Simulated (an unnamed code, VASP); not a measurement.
**One calculation of WSe2, two programs**

```
CELL_PARAMETERS angstrom
3.27115 0.00000 0.00000
-1.63558 2.83290 0.00000
0.00000 0.00000 13.22067
ATOMIC_POSITIONS crystal
W 0.23104 0.59179 0.25000
W 0.76896 0.40821 0.75000
Se 0.43541 0.74140 0.62339
Se 0.56459 0.25860 0.12339
Se 0.43541 0.74140 0.87661
Se 0.56459 0.25860 0.37661
```

Change from the starting cell: mode 4 (19.3 1/cm) frozen in, largest displacement -0.300 Å.

Alike in both runs: task single point; functional PBEsol; k mesh 12 × 12 × 2; occupations gaussian, width 0.05 eV; no spin polarisation.

|  | VASP | unnamed code |
| --- | --- | --- |
| version | VASP 6.6.1 | unnamed code |
| potentials or method | VASP PAW PBE potentials, release 64 (W_sv, Se) | scalar-relativistic, plane waves, PAW |
| plane-wave cutoff (eV) | 520 | 420 |
| valence electrons in the cell | 52 | 92 |

|  | VASP | unnamed code | unnamed code less VASP |
| --- | --- | --- | --- |
| gap on the k mesh at the Fermi level (eV) | 1.02 | 1.03 | +0.005 |
| least direct gap on the mesh (eV) | 1.61 | 1.61 | +0.004 |
| pressure (GPa) | 0.6 | 0.2 | -0.42 |
| traceless stress, the component that is largest in VASP (GPa) | 0.33 | 0.23 | -0.101 |
| rms of the force components (eV/Å) | 0.025 | 0.026 | +0.0009 |

VASP's potentials were made for PBE, not for PBEsol. Atom by atom the forces differ by 0.029 eV/Å (rms over components). VASP's potentials hold 52 valence electrons a cell and the unnamed code's 92, so a difference there can come from the potentials and not from the codes.

Neither program's run includes spin-orbit coupling.

Cost of the runs:

- unnamed code: 27 s of wall time on 2 threads of an Arm Neoverse V1, started by `dft run input.yaml --threads 2 --pin off --max-ram 5120MiB --backend cpu --events-out ev --progress --plain --runs-dir out`.

Each time is that of a single run on a shared host, so it is rough. A run may also have computed things that aren't shown. The unnamed code was a development build.
